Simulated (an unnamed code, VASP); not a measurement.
# Two plane-wave programs on TiTl2Te3

The input INCAR:

```
PREC = Accurate
ENCUT = 600
EDIFF = 1E-6
ISMEAR = 0
SIGMA = 0.2
LREAL = F
LASPH = T
NELM = 60
ALGO = Normal
ISIF = 3
LWAVE = F
LCHARG = F
GGA = PE
IBRION = 2
NSW = 36
EDIFFG = -0.08
```

Contents of KPOINTS:

```
regular mesh
0
Gamma
  5 5 2
```

The input POSCAR:

```
TiTl2Te3
1.0
    4.1000000000      0.0000000000      0.0000000000
   -2.0500000000      3.5507041600      0.0000000000
    0.0000000000      0.0000000000     11.9500000000
Ti Tl Te
1 2 3
Direct
    0.0000000000      0.0000000000      0.0000000000
    0.3333333300      0.6666666700      0.6650000000
    0.6666666700      0.3333333300      0.3350000000
    0.3333333300      0.6666666700      0.1350000000
    0.6666666700      0.3333333300      0.8650000000
    0.0000000000      0.0000000000      0.5000000000
```

Input for the unnamed code:

```yaml
crystal:
  lattice:
    - [4.1, 0.0, 0.0]
    - [-2.05, 3.55070416, 0.0]
    - [0.0, 0.0, 11.95]
  atoms:
    - { symbol: Ti, position: [0.0, 0.0, 0.0] }
    - { symbol: Tl, position: [0.33333333, 0.66666667, 0.665] }
    - { symbol: Tl, position: [0.66666667, 0.33333333, 0.335] }
    - { symbol: Te, position: [0.33333333, 0.66666667, 0.135] }
    - { symbol: Te, position: [0.66666667, 0.33333333, 0.865] }
    - { symbol: Te, position: [0.0, 0.0, 0.5] }
basis:
  ecutwfc: 420
kpoints:
  mp_grid: { grid: [5, 5, 2] }
hamiltonian:
  xc: pbe
scf:
  occupations: { method: gaussian, width: 0.2 }
  lower_state_search: "off"
output:
  forces: true
  stress: true
  eigenvalues: true
relax:
  adjacent_minimum: "off"
  f_tol: 0.08
  max_steps: 16
  cell: { stress_tol: 0.8 }
```

Alike in both runs: task relaxation of cell and atoms; functional PBE; k mesh 5 × 5 × 2; occupations gaussian, width 0.2 eV; no spin polarisation.

|  | VASP | unnamed code |
| --- | --- | --- |
| version | VASP 6.6.1 | unnamed code |
| potentials or method | VASP PAW PBE potentials, release 64 (Ti_sv, Tl_d, Te) | scalar-relativistic, plane waves, PAW |
| plane-wave cutoff (eV) | 600 | 420 |
| valence electrons in the cell | 56 | 86 |

The unnamed code gave:

| Property | Result |
| --- | --- |
| gap on the k mesh at the Fermi level, each at its own relaxed structure (eV) | none |
| relaxed volume (Å³/atom) | 31.77 |
| relaxed length of the cell vector where the two differ most in proportion (Å) | 13.103 |

Estimate VASP's values.

gap on the k mesh at the Fermi level, each at its own relaxed structure (eV): none; relaxed volume (Å³/atom): 32.02; relaxed length of the cell vector where the two differ most in proportion (Å): 12.741.

A gap of «none» marks a metal or a gap that the smearing closes. VASP's potentials hold 56 valence electrons a cell and the unnamed code's 86, so a difference there can come from the potentials and not from the codes.

Neither program's run includes spin-orbit coupling.

Run times:

- unnamed code: 40 s of wall time on 1 thread of an Arm Neoverse V2, started by `dft run input.yaml --threads 1 --pin off --max-ram 2560MiB --backend cpu --events-out ev --progress --plain --runs-dir out`.

Each run was timed once on a shared host, so it is rough. The unnamed code's time covers its whole relaxation, of 6 steps. The unnamed code was a development build.
